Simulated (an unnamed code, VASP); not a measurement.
**CuMo3 in VASP and in the unnamed code**

File INCAR:

```
SYSTEM = CuMo3
PREC = Accurate ; ENCUT = 600
EDIFF = 1E-6 ; ISMEAR = 0
SIGMA = 0.1 ; LREAL = .FALSE.
LASPH = .TRUE. ; NELM = 80
ALGO = Normal ; ISIF = 3
LWAVE = .FALSE. ; LCHARG = .FALSE.
GGA = PE ; IBRION = 2
NSW = 90 ; EDIFFG = -0.04
```

The input KPOINTS:

```
regular mesh
0
G
  4 4 4
  0 0 0
```

The input POSCAR:

```
CuMo3
1.0
    0.0000000000      3.3567132900      3.3567132900
    3.3567132900      0.0000000000      3.3567132900
    3.3567132900      3.3567132900      0.0000000000
Cu Mo
1 3
Direct
    0.0000000000      0.0000000000      0.0000000000
    0.2500000000      0.2500000000      0.2500000000
    0.7500000000      0.7500000000      0.7500000000
    0.5000000000      0.5000000000      0.5000000000
```

Input for the unnamed code:

```yaml
crystal:
  lattice:
    - [0.0, 3.35671329, 3.35671329]
    - [3.35671329, 0.0, 3.35671329]
    - [3.35671329, 3.35671329, 0.0]
  atoms:
    - { symbol: Cu, position: [0.0, 0.0, 0.0] }
    - { symbol: Mo, position: [0.25, 0.25, 0.25] }
    - { symbol: Mo, position: [0.75, 0.75, 0.75] }
    - { symbol: Mo, position: [0.5, 0.5, 0.5] }
basis:
  ecutwfc: 420
kpoints:
  mp_grid: { grid: [4, 4, 4] }
hamiltonian:
  xc: pbe
scf:
  occupations: { method: gaussian, width: 0.1 }
  lower_state_search: "off"
output:
  forces: true
  stress: true
  eigenvalues: true
relax:
  adjacent_minimum: "off"
  f_tol: 0.04
  max_steps: 70
  cell: { stress_tol: 0.4 }
```

Change from the starting cell: species swapped into the Li3Sn type (Fm-3m, No. 225).

Alike in both runs: task relaxation of cell and atoms; functional PBE; k mesh 4 × 4 × 4; occupations gaussian, width 0.1 eV; no spin polarisation.

|  | VASP | unnamed code |
| --- | --- | --- |
| version | VASP 6.6.1 | unnamed code |
| potentials or method | VASP PAW PBE potentials, release 64 (Cu, Mo_sv), cutoff 600 eV | scalar-relativistic, plane waves, PAW |
| valence electrons in the cell | 53 | 61 |

|  | VASP | unnamed code | unnamed code less VASP |
| --- | --- | --- | --- |
| gap on the k mesh at the Fermi level, each at its own relaxed structure (eV) | none | none | - |
| relaxed volume (Å³/atom) | 15.02 | 14.99 | -0.027 |
| relaxed cell length with the largest relative difference (Å) | 4.396 | 4.394 | -0.0026 |

A gap of «none» marks a metal or a gap that the smearing closes. VASP's potentials hold 53 valence electrons a cell and the unnamed code's 61, so a difference there can come from the potentials and not from the codes.

The k mesh is coarse, so the values compare programs but aren't converged. Noted on VASP's run: the volume moved by over 15 %.

Cost of the runs:

- unnamed code: 9.6 s of wall time on 1 thread of an Arm Neoverse V1, started by `dft run input.yaml --threads 1 --pin off --max-ram 2560MiB --backend cpu --events-out ev --progress --plain --runs-dir out`.

Each run was timed once on a host shared with other jobs, which can slow it. The unnamed code's time covers its whole relaxation, of 6 steps. The unnamed code was a development build.
